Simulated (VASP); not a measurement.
Here is a VASP 6.6.1 calculation.

INCAR

```
SYSTEM = SiTe2
PREC = Accurate ; ENCUT = 500
EDIFF = 1E-6 ; ISMEAR = 0
SIGMA = 0.05 ; LREAL = .FALSE.
LASPH = .TRUE. ; NELM = 120
ALGO = Normal ; ISIF = 2
LWAVE = .FALSE. ; LCHARG = .TRUE.
GGA = CA ; LELF = .TRUE.
LVHAR = .TRUE. ; NBANDS = 15
GGA_COMPAT = .FALSE.
```

File KPOINTS:

```
Automatic mesh
0
G
  4 4 4
  0 0 0
```

The input POSCAR:

```
SiTe2
1.0
    0.0000000000      3.3319753187      3.3319753187
    3.3319753187      0.0000000000      3.3319753187
    3.3319753187      3.3319753187      0.0000000000
Si Te
1 2
Direct
    0.0000000000      0.0000000000      0.0000000000
    0.2500000000      0.2500000000      0.2500000000
    0.7500000000      0.7500000000      0.7500000000
```

Potentials or basis: VASP PAW LDA potentials, release 64 (Si, Te).

Run with:

```sh
$ cat potpaw_LDA.64/Si/POTCAR potpaw_LDA.64/Te/POTCAR > POTCAR
$ mpirun -np 1 vasp_std > vasp.out
```

(1) What does it give for the pressure?

(2) What does it give for the band gap on the k mesh?

## Answers

(1) 3.8 GPa.

(2) zero (bands 8 and 9 overlap by 3.38 eV).

Caveat: the k points lie up to 0.41 Å⁻¹ apart, too coarse for converged energies and pressures of a metal; spin-orbit coupling is left out, which moves the levels of the heavy elements.

Timing: the LDA single point behind this (3 atoms in its input) needed 7 s on one MPI rank of Intel Xeon (Emerald Rapids). The host was shared with other jobs, which can slow a run.
